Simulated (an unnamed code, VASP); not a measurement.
TiSn2Te3: VASP beside the unnamed code

The input INCAR:

```
ALGO = Normal ; EDIFF = 1E-7
EDIFFG = -0.04 ; ENCUT = 600
GGA = PE ; IBRION = 2
ISIF = 3 ; ISMEAR = 0
LASPH = True ; LCHARG = False
LREAL = False ; LWAVE = False
NELM = 60 ; NSW = 90
PREC = Accurate ; SIGMA = 0.1
```

The input KPOINTS:

```
k-points
0
Gamma
  6 6 4
```

POSCAR

```
TiSn2Te3
1.0
    5.5764458141      0.0000000000      0.0000000000
   -2.7882229070      4.8293437378      0.0000000000
    0.0000000000      0.0000000000      6.1044708758
Ti Sn Te
1 2 3
Direct
    0.3333333333      0.6666666667      0.0000000000
    0.0000000000      0.0000000000      0.5000000000
    0.3333333333      0.6666666667      0.5000000000
    0.6666666667      0.3333333333      0.5000000000
    0.0000000000      0.0000000000      0.0000000000
    0.6666666667      0.3333333333      0.0000000000
```

Input for the unnamed code:

```yaml
crystal:
  lattice:
    - [5.5764458141, 0.0, 0.0]
    - [-2.788222907, 4.8293437378, 0.0]
    - [0.0, 0.0, 6.1044708758]
  atoms:
    - { symbol: Ti, position: [0.3333333333, 0.6666666667, 0.0] }
    - { symbol: Sn, position: [0.0, 0.0, 0.5] }
    - { symbol: Sn, position: [0.3333333333, 0.6666666667, 0.5] }
    - { symbol: Te, position: [0.6666666667, 0.3333333333, 0.5] }
    - { symbol: Te, position: [0.0, 0.0, 0.0] }
    - { symbol: Te, position: [0.6666666667, 0.3333333333, 0.0] }
basis:
  ecutwfc: 420
kpoints:
  mp_grid: { grid: [6, 6, 4] }
hamiltonian:
  xc: pbe
scf:
  occupations: { method: gaussian, width: 0.1 }
  lower_state_search: "off"
output:
  forces: true
  stress: true
  eigenvalues: true
relax:
  adjacent_minimum: "off"
  f_tol: 0.04
  max_steps: 70
  cell: { stress_tol: 0.4 }
```

Alike in both runs: task relaxation of cell and atoms; functional PBE; k mesh 6 × 6 × 4; occupations gaussian, width 0.1 eV; no spin polarisation.

```csv
,VASP,unnamed code
version,VASP 6.6.1,unnamed code
potentials or method,"VASP PAW PBE potentials, release 64 (Ti_sv, Sn_d, Te)","scalar-relativistic, plane waves, PAW"
plane-wave cutoff (eV),600,420
valence electrons in the cell,58,88
```

The unnamed code gave:

* gap on the k mesh at the Fermi level, each at its own relaxed structure (eV): none
* relaxed volume (Å³/atom): 27.56
* relaxed length of the cell vector where the two differ most in proportion (Å): 6.063

Problem. Estimate VASP's values.

Solution. gap on the k mesh at the Fermi level, each at its own relaxed structure (eV): none; relaxed volume (Å³/atom): 27.58; relaxed length of the cell vector where the two differ most in proportion (Å): 6.056.

A gap of «none» marks a metal or a gap that the smearing closes. VASP's potentials hold 58 valence electrons a cell and the unnamed code's 88, so a difference there can come from the potentials and not from the codes.

Neither program's run includes spin-orbit coupling.

Cost of the runs:

- unnamed code: 27 s of wall time on 1 thread of an AMD EPYC 9R45 (Zen 5), started by `dft run input.yaml --threads 1 --pin off --max-ram 2560MiB --backend cpu --events-out ev --progress --plain --runs-dir out`.

Each run was timed once on a shared host, so it is rough. The unnamed code's time covers its whole relaxation, of 4 steps. The unnamed code was a development build. These times show the scale of the cost.
